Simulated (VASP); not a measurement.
# Ag12H2C in VASP: single point with PBE

Aim: the single point of Ag12H2C with PBE.

All numbers are computed with VASP 6.6.1; they aren't measurements. Logs are shortened: lines on timing, memory, paths and dates and some standing lists are left out, and cuts for length are marked.

## (1) The cell of the first run

The cell holds a slab with vacuum, 15 atoms: a = 5.784 Å, b = 5.784 Å, c = 16.723 Å, α = 90.00°, β = 90.00°, γ = 60.00°.

## (2) Single point, PBE

Input file INCAR:

```
PREC = Accurate ; ENCUT = 520
EDIFF = 1E-6 ; ISMEAR = 0
SIGMA = 0.1 ; LREAL = False
LASPH = True ; NELM = 120
ALGO = Normal ; ISIF = 2
LWAVE = False ; LCHARG = False
GGA = PE ; NBANDS = 82
GGA_COMPAT = False ; NELMDL = -8
```

Input file KPOINTS:

```
Automatic mesh
0
Gamma
  3 3 1
```

Input file POSCAR:

```
Ag12H2C
1.0
    5.7841330000      0.0000000000      0.0000000000
    2.8920670000      5.0092070000      0.0000000000
    0.0000000000      0.0000000000     16.7227250000
Ag C H
12 1 2
Direct
    0.1666667653      0.1666666999      0.0597989263
    0.6666666788      0.1666666999      0.0597989263
    0.1666666289      0.6666667998      0.0597989263
    0.6666667154      0.6666667998      0.0597989263
   -0.1668449872      0.3339955805      0.2153961750
    0.3320670273      0.3357816916      0.2089455516
   -0.1655952199      0.8311048036      0.2044689487
    0.3347355651      0.8313040367      0.2040724224
    0.0037973035     -0.0070783659      0.3477806398
    0.5036018116     -0.0075900237      0.3443621180
   -0.0048668409      0.4965550435      0.3597566784
    0.5069430978      0.4976035129      0.3585990920
    1.1823910770      0.6362773589      0.4459147657
    1.0834993864      0.8262583279      0.4792336775
    1.2680511524      0.4773545992      0.4913012084
```

Potentials or basis: VASP PAW PBE potentials, release 64 (Ag, C, H).

On the command line:

```console
cat potpaw_PBE.64/Ag/POTCAR potpaw_PBE.64/C/POTCAR potpaw_PBE.64/H/POTCAR > POTCAR
mpirun -np 1 vasp_std > vasp.out
```

OUTCAR:

```text
PREC = Accurate
   ENCUT = 520
   EDIFF = 1E-6
   ISMEAR = 0
   LREAL = False
   LASPH = True
   NELM = 120
   ISIF = 2
   GGA = PE
   NELMDL = -8

 ion  position               nearest neighbor table
   1  0.167  0.167  0.060-   2 2.89   4 2.89   3 2.89   2 2.89   4 2.89   3 2.89   8 2.94   6 3.00
                             5 3.09
   2  0.667  0.167  0.060-   1 2.89   4 2.89   3 2.89   1 2.89   3 2.89   4 2.89   7 2.95   6 3.01
                             5 3.09
   3  0.167  0.667  0.060-   4 2.89   2 2.89   1 2.89   4 2.89   2 2.89   1 2.89   8 2.93   7 2.94
                             6 2.99
   4  0.667  0.667  0.060-   3 2.89   2 2.89   1 2.89   3 2.89   1 2.89   2 2.89   8 2.93   7 2.94
                             5 3.09
   5  0.833  0.334  0.215-   9 2.80   7 2.88   8 2.89   6 2.89   6 2.90  12 2.90  11 2.91   8 2.91
                             7 2.91   4 3.09   1 3.09   2 3.09
   6  0.332  0.336  0.209-  10 2.84   7 2.87   8 2.88   5 2.89   5 2.90   8 2.91   7 2.91   3 2.99
                             1 3.00   2 3.01  12 3.02  11 3.03
   7  0.834  0.831  0.204-  10 2.87   6 2.87   5 2.88   8 2.89   8 2.89   5 2.91   6 2.91   9 2.91
                             4 2.94   3 2.94   2 2.95  11 3.09
   8  0.335  0.831  0.204-  10 2.87   6 2.88   5 2.89   7 2.89   7 2.89   5 2.91   6 2.91   9 2.92
                             4 2.93   3 2.93   1 2.94  12 3.08
   9  0.004  0.993  0.348-  13 2.43   5 2.80  10 2.89  12 2.89  10 2.90  11 2.90  12 2.90  11 2.90
                             7 2.91   8 2.92
  10  0.504  0.992  0.344-   6 2.84  12 2.86   7 2.87  11 2.87   8 2.87   9 2.89   9 2.90  11 2.94
                            12 2.94
  11  0.995  0.497  0.360-  13 2.19  12 2.82  10 2.87   9 2.90   9 2.90   5 2.91  10 2.94  12 2.96
                             6 3.03   7 3.09
  12  0.507  0.498  0.359-  13 2.19  11 2.82  10 2.86   9 2.89   5 2.90   9 2.90  10 2.94  11 2.96
                             6 3.02   8 3.08
  13  0.182  0.636  0.446-  15 1.10  14 1.10  11 2.19  12 2.19   9 2.43
  14  0.083  0.826  0.479-  13 1.10
  15  0.268  0.477  0.491-  13 1.10

  LATTYP: Found a hexagonal cell.
 ALAT       =     5.7841340148
 C/A-ratio  =     2.8911371965

  Lattice vectors:

 A1 = (  -2.8920670000,  -5.0092070000,   0.0000000000)
 A2 = (   5.7841330000,   0.0000000000,   0.0000000000)
 A3 = (   0.0000000000,   0.0000000000,  16.7227250000)

Analysis of symmetry for initial positions (statically):
=====================================================================
 Subroutine PRICEL returns:
 Original cell was already a primitive cell.

 Routine SETGRP: Setting up the symmetry group for a
 hexagonal supercell.

 Subroutine GETGRP returns: Found  1 space group operations
 (whereof  1 operations were pure point group operations)
 out of a pool of 24 trial point group operations.

The static configuration has the point symmetry C_1 .

Analysis of symmetry for dynamics (positions and initial velocities):
=====================================================================
 Subroutine PRICEL returns:
 Original cell was already a primitive cell.

 Routine SETGRP: Setting up the symmetry group for a
 hexagonal supercell.

 Subroutine GETGRP returns: Found  1 space group operations
 (whereof  1 operations were pure point group operations)
 out of a pool of 24 trial point group operations.

The dynamic configuration has the point symmetry C_1 .

 Subroutine INISYM returns: Found  1 space group operations
 (whereof  1 operations are pure point group operations),
 and found     1 'primitive' translations

----------------------------------------------------------------------------------------

                                     Primitive cell

  volume of cell :     484.5229

  direct lattice vectors                    reciprocal lattice vectors
     5.784133000  0.000000000  0.000000000     0.172886758 -0.099816216  0.000000000
     2.892067000  5.009207000  0.000000000     0.000000000  0.199632397  0.000000000
     0.000000000  0.000000000 16.722725000     0.000000000  0.000000000  0.059798867

  length of vectors
     5.784133000  5.784134015 16.722725000     0.199632432  0.199632397  0.059798867

  position of ions in fractional coordinates (direct lattice)
     0.166666765  0.166666700  0.059798926
     0.666666679  0.166666700  0.059798926
[... 44 lines left out ...]
     0.000000000  0.066544132  0.000000000     0.000000000  0.333333333  0.000000000
     0.000000000  0.000000000  0.059798867     0.000000000  0.000000000  1.000000000

  Length of vectors
     0.066544144  0.066544132  0.059798867

  Shift w.r.t. Gamma in fractional coordinates (k-lattice)
     0.000000000  0.000000000  0.000000000

 Subroutine IBZKPT returns following result:
 ===========================================

 Found      5 irreducible k-points:

 Following reciprocal coordinates:
            Coordinates               Weight
  0.000000  0.000000  0.000000      1.000000
  0.333333 -0.000000  0.000000      2.000000
  0.333333  0.333333  0.000000      2.000000
  0.000000  0.333333  0.000000      2.000000
 -0.333333  0.333333  0.000000      2.000000
   k-points           NKPTS =      5   k-points in BZ     NKDIM =      5   number of bands    NBANDS=     82
   number of dos      NEDOS =    301   number of ions     NIONS =     15
   total plane-waves  NPLWV = 290304
   dimension x,y,z NGX =    48 NGY =   48 NGZ =  126
   dimension x,y,z NGXF=    96 NGYF=   96 NGZF=  252
   ions per type =              12   1   2
   NGX,Y,Z   is equivalent  to a cutoff of  13.80, 13.80, 12.53 a.u.
   NGXF,Y,Z  is equivalent  to a cutoff of  27.59, 27.59, 25.05 a.u.
 SYSTEM =  unknown system
   PREC   = accura    normal or accurate (medium, high low for compatibility)
   ISTART =      0    job   : 0-new  1-cont  2-samecut
   ICHARG =      2    charge: 1-file 2-atom 10-const
   ISPIN  =      1    spin polarized calculation?
   LNONCOLLINEAR =      F non collinear calculations
   LSORBIT =      F    spin-orbit coupling
   LASPH  =      T    aspherical Exc in radial PAW
   ENCUT  =  520.0 eV  38.22 Ry    6.18 a.u.  10.75 10.75 31.09*2*pi/ulx,y,z
   NELM   =    120;   NELMIN=  2; NELMDL= -8     # of ELM steps
   EDIFF  = 0.1E-05   stopping-criterion for ELM
   LREAL  =      F    real-space projection
   EDIFFG = 0.1E-04   stopping-criterion for IOM
   NSW    =      0    number of steps for IOM
   IBRION =     -1    ionic relax: 0-MD 1-quasi-New 2-CG
   NFREE  =      0    steps in history (QN), initial steepest desc. (CG)
   ISIF   =      2    stress and relaxation
   ISYM   =      2    0-nonsym 1-usesym 2-fastsym
   POTIM  = 0.5000    time-step for ionic-motion
   TEBEG  =    0.0;   TEEND  =   0.0 temperature during run
   PSTRESS=    0.0 pullay stress
   NELECT =     138.0000    total number of electrons
   NUPDOWN=      -1.0000    fix difference up-down
   EMIN   =  10.00;   EMAX   =-10.00  energy-range for DOS
   EFERMI =   0.00;   METHOD = LEGACY
   ISMEAR =     0;   SIGMA  =   0.10  broadening in eV -4-tet -1-fermi 0-gaus
   EFERMI_NEDOS =   21; number of points for ismear=-14 and -15
   IALGO  =     38    algorithm
   IMIX   =      4    mixing-type and parameters
     AMIX     =   0.40;   BMIX     =  1.00
     AMIX_MAG =   1.60;   BMIX_MAG =  1.00
  volume/ion in A,a.u.               =      32.30       217.98
  Fermi-wavevector in a.u.,A,eV,Ry     =   1.077118  2.035457 15.785237  1.160182
  Thomas-Fermi vector in A             =   2.213021
   LORBIT       =      0    0 simple, 1 ext, 2 COOP (PROOUT), +10 PAW based schemes
   GGA     = PE    functional components
   LHFCALC =     F    Hartree Fock is set to
   AEXX    =    0.0000 exact exchange contribution
   IVDW    =     0    specifies the selected vdW correction
   LEPSILON=     F    determine dielectric tensor
   LRPA    =     F    only Hartree local field effects (RPA)
 non-spin polarized calculation
 Gauss-broadening in eV      SIGMA  =   0.10
  energy-cutoff  :      520.00
  volume of cell :      484.52
 maximum number of plane-waves:     13095
 NGX is ok and might be reduce to    48

 number of electron     138.0000003 magnetization

 Free energy of the ion-electron system (eV)
  ---------------------------------------------------
  ext. energy  EPLUGINS =         0.00000000
  ---------------------------------------------------
  free energy    TOTEN  =       -43.81753432 eV

  energy without entropy =      -43.78819758  energy(sigma->0) =      -43.80286595

 E-fermi :   1.2147     XC(G=0):  -6.5347

 val. band max:        1.1381469572   @ k =   0.3333   0.3333   0.0000
 cond. band min:       1.2976425395   @ k =   0.3333   0.3333   0.0000
 fundamental gap:      0.1594955823
 Fermi energy:         1.2147046941

 k-point     1 :       0.0000    0.0000    0.0000
  band No.  band energies     occupation
      1     -10.7715      2.00000
      2      -5.7855      2.00000
      3      -5.2206      2.00000
      4      -5.1799      2.00000
      5      -4.9092      2.00000
      6      -4.8583      2.00000
[... 409 lines left out ...]
     80       6.0662      0.00000
     81       6.5086      0.00000
 [bands above 81 left out]

------------------------ aborting loop because EDIFF is reached ----------------------------------------

  FORCE on cell =-STRESS in cart. coord.  units (eV):
  Direction    XX          YY          ZZ          XY          YZ          ZX
  --------------------------------------------------------------------------------------
  -------------------------------------------------------------------------------------
  Total       -0.0755384      0.4070985     -0.2690756     -0.0072454      0.0307385     -0.0054077
  in kB       -0.2497837      1.3461572     -0.8897553     -0.0239585      0.1016435     -0.0178816
  external PRESSURE =       0.0688727 kB  Pullay stress =       0.0000000 kB

 VOLUME and BASIS-vectors are now :
 -----------------------------------------------------------------------------
  energy-cutoff  :      520.00
  volume of cell :      484.52
      direct lattice vectors                 reciprocal lattice vectors
     5.784133000  0.000000000  0.000000000     0.172886758 -0.099816216  0.000000000
     2.892067000  5.009207000  0.000000000     0.000000000  0.199632397  0.000000000
     0.000000000  0.000000000 16.722725000     0.000000000  0.000000000  0.059798867

 POSITION                                       TOTAL-FORCE (eV/Angst)
 -----------------------------------------------------------------------------------
      1.44603      0.83487      1.00000        -0.035281      0.076645      0.000271
      4.33810      0.83487      1.00000         0.035627      0.076421      0.002845
      2.89207      3.33947      1.00000         0.000296     -0.072081      0.044985
      5.78413      3.33947      1.00000         0.000233     -0.089694     -0.036156
      5.78502      1.67305      3.60201        -0.000285      0.003363      0.007997
      2.89182      1.68200      3.49414        -0.000078      0.001786      0.001789
      7.22992      4.16318      3.41928        -0.000069     -0.000233      0.004580
      4.34034      4.16417      3.41265        -0.000744     -0.000435      0.004383
      2.89356      4.97375      5.81584        -0.001868     -0.012342     -0.000135
      5.78302      4.97119      5.75867        -0.000270     -0.002926     -0.009133
      7.19205      2.48735      6.01611         0.008602      0.009750      0.003761
      4.37133      2.49260      5.99675        -0.004005      0.008734      0.003864
      2.89513      3.18725      7.45691        -0.000045      0.002171     -0.048604
      2.87257      4.13890      8.01409        -0.000796      0.030566      0.006187
      2.93098      2.39117      8.21590        -0.001316     -0.031726      0.013367
 -----------------------------------------------------------------------------------
    total drift:                                0.000054     -0.000088     -0.000732

  FREE ENERGIE OF THE ION-ELECTRON SYSTEM (eV)
  ---------------------------------------------------
  free  energy   TOTEN  =       -43.8175343165 eV

  energy  without entropy=      -43.7881975834  energy(sigma->0) =      -43.80286595
```

Run time: 6.6 min. Hardware: 1 thread of AMD EPYC 7R13 (Zen 3), shared host; peak memory 0.66 GiB.

Results:

```
Free energy            : -43.8175 eV
Largest force          : 0.097 eV/Å
Band gap on the k mesh : zero (bands 69 and 70 overlap by 0.60 eV)
```

Forces on the atoms (eV/Å):
```
Ag  -0.035  0.077  0.000
Ag   0.036  0.076  0.003
Ag   0.000 -0.072  0.045
Ag   0.000 -0.090 -0.036
Ag   0.000  0.003  0.008
Ag   0.000  0.002  0.002
Ag   0.000  0.000  0.005
Ag  -0.001  0.000  0.004
Ag  -0.002 -0.012  0.000
Ag   0.000 -0.003 -0.009
Ag   0.009  0.010  0.004
Ag  -0.004  0.009  0.004
C    0.000  0.002 -0.049
H   -0.001  0.031  0.006
H   -0.001 -0.032  0.013
```

Caveat: the k points lie up to 0.42 Å⁻¹ apart, too coarse for converged energies and pressures of a metal; there is no dipole correction, which matters where the two faces differ.

The gap in the log of VASP goes by the Fermi energy; the results here count the filled bands.